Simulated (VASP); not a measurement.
Write the native input for VASP 6.6.1 that does the following.

| Item | Value |
| --- | --- |
| Task | single point |
| Functional | PBE |
| Potentials or basis | VASP PAW PBE potentials, release 64 (B, Al, Sb) |
| Cutoff | 520 eV |
| k mesh | 8 × 8 × 8 |
| Occupations | fermi-dirac, width 0.02 eV |
| Spin | no spin polarisation |
| Dipole correction | no |
| Further INCAR settings | ALGO = Normal; EDIFF = 1e-07; NBANDS = 16 |

The structure of AlBSb2 lies in POSCAR:

```
AlBSb2
1.0
    2.0243369225      1.1687514672      6.8033452834
   -2.0243369225      1.1687514672      6.8033452834
    0.0000000000     -2.3375029343      6.8033452834
B Al Sb
1 1 2
Direct
    0.9987239274     -0.0012760726     -0.0012760726
    0.4985960790      0.4985960790      0.4985960790
    0.3665453124      0.3665453124      0.3665453124
    0.8861346812      0.8861346812      0.8861346812
```

These files were run (other wordings do the same):

INCAR

```
SYSTEM = AlBSb2
PREC = Accurate
ENCUT = 520
EDIFF = 1E-7
ISMEAR = -1
SIGMA = 0.02
LREAL = .FALSE.
LASPH = .TRUE.
NELM = 100
ALGO = Normal
ISIF = 2
LWAVE = .FALSE.
LCHARG = .TRUE.
GGA = PE
LELF = .TRUE.
LVHAR = .TRUE.
NBANDS = 16
```

KPOINTS

```
Automatic mesh
0
G
  8 8 8
  0 0 0
```

Potentials or basis: VASP PAW PBE potentials, release 64 (B, Al, Sb).

Command:

```console
$ cat potpaw_PBE.64/B/POTCAR potpaw_PBE.64/Al/POTCAR potpaw_PBE.64/Sb/POTCAR > POTCAR
$ mpirun -np 1 vasp_std > vasp.out
```

Results of the run:

The pressure is 0.2 GPa and the largest force is 0.036 eV/Å. The band gap on the k mesh is zero (band 8 reaches 6.15 eV, above the bottom of band 9 at 6.08 eV).

Caveat: spin-orbit coupling is left out, which moves the levels of the heavy elements.

Run time: 2.6 min on 1 thread of Intel(R) Xeon(R) 6975P-C (Granite Rapids) (shared host), peak memory 0.43 GiB.
